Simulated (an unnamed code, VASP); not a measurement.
Mn in VASP and in the unnamed code

```xyz
4
Lattice="2.6167 0.0000 0.0000 -1.3084 2.2661 0.0000 0.0000 0.0000 8.4654" Properties=species:S:1:pos:R:3 pbc="T T T"
Mn    1.3084    2.2661    8.4654
Mn    1.3084    2.2661    4.2327
Mn    0.0000    1.5108    2.1164
Mn    1.3084    0.7554    6.3491
```

Alike in both runs: task single point; functional BLYP; k mesh 16 × 16 × 5; occupations fermi-dirac, width 0.05 eV; collinear spin.

|  | VASP | unnamed code |
| --- | --- | --- |
| version | VASP 6.6.1 | unnamed code |
| potentials or method | VASP PAW PBE potentials, release 64 (Mn_pv) | plane waves (420 eV) with PAW, scalar-relativistic |
| plane-wave cutoff (eV) | 520 | 420 |
| valence electrons in the cell | 52 | 60 |

The unnamed code gave:

| Property | Result |
| --- | --- |
| pressure (GPa) | -13.8 |
| traceless stress, the component that is largest in VASP (GPa) | 1.43 |
| net moment per atom (μB) | 0.05 |
| size of the moment on the site where the two differ most (μB) | 1.50 |

Q: Estimate VASP's values.

A: Pressure (GPa): -13.2; traceless stress, the component that is largest in VASP (GPa): 1.37; net moment per atom (μB): 0.04; size of the moment on the site where the two differ most (μB): 1.55.

VASP's potentials were made for PBE, not for BLYP. Site moments also hang on the region over which each program counts them. With one functional, cell and mesh, what is left measures potentials, basis and numerics. VASP's potentials hold 52 valence electrons a cell and the unnamed code's 60, so a difference there can come from the potentials and not from the codes.

Time and hardware:

- unnamed code: 22 s of wall time on 2 threads of an Intel Xeon Platinum 8375C (Ice Lake), started by `dft run input.yaml --threads 2 --pin off --max-ram 5120MiB --backend cpu --events-out ev --progress --plain --runs-dir out`.

Each run was timed once on a host shared with other jobs, which can slow it. A time includes anything else that the run computed. The unnamed code was a development build. These times show the scale of the cost.
